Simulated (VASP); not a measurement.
Hf2Pd2Se2Br2O3:

```
CELL_PARAMETERS angstrom
5.76070 0.00000 0.00000
-0.52247 5.84720 0.00000
-1.48845 -0.88663 6.65037
ATOMIC_POSITIONS crystal
Hf 0.74540 0.39602 0.34989
Hf 0.28763 0.45322 0.59401
Pd 0.90854 0.13294 0.84849
Pd 0.25249 0.90323 0.35874
Se 0.63469 0.40355 0.93716
Se 0.62597 0.78174 0.53023
Br 0.85273 0.99089 0.15355
Br 0.22526 0.82084 0.86223
O 0.96040 0.28925 0.59026
O 0.43233 0.24524 0.40864
O 0.07457 0.58308 0.36682
```

Program: VASP 6.6.1. Alike in all runs: task single point; potentials or basis VASP PAW PBE potentials, release 64 (Hf_pv, Pd, Se, Br, O); no spin polarisation; cell as given; cutoff (eV) 520; smearing fermi-dirac 0.05 eV.

Question: Order these runs on this cell by their band gap on the k mesh, lowest first.
A. level RPBE; k mesh 5 × 5 × 4
B. level r2SCANh; k mesh 2 × 2 × 2; grid for exact exchange (PRECFOCK) Fast; share of exact exchange 0.1
C. level r2SCAN0; k mesh 2 × 2 × 2; grid for exact exchange (PRECFOCK) Fast; share of exact exchange 0.25

Answer: A (0.23 eV), B (1.07 eV), C (2.17 eV).

Caveats: some runs use coarse meshes; spin-orbit coupling is left out, which moves the levels of the heavy elements.

A k mesh can miss the band edges, odd and even meshes differently.

Wall-clock times with 11 atoms in the input: r2SCAN0 single point, 11 min on 2 MPI ranks of Intel Xeon Platinum 8488C (Sapphire Rapids); RPBE single point, 18 min on one MPI rank of Intel Xeon 8481C; r2SCANh single point, 20 min on 2 MPI ranks of Intel Xeon Platinum 8259CL (Skylake/Cascade Lake). Each time covers all that its run computed. The hosts were shared with other jobs, which can slow a run.
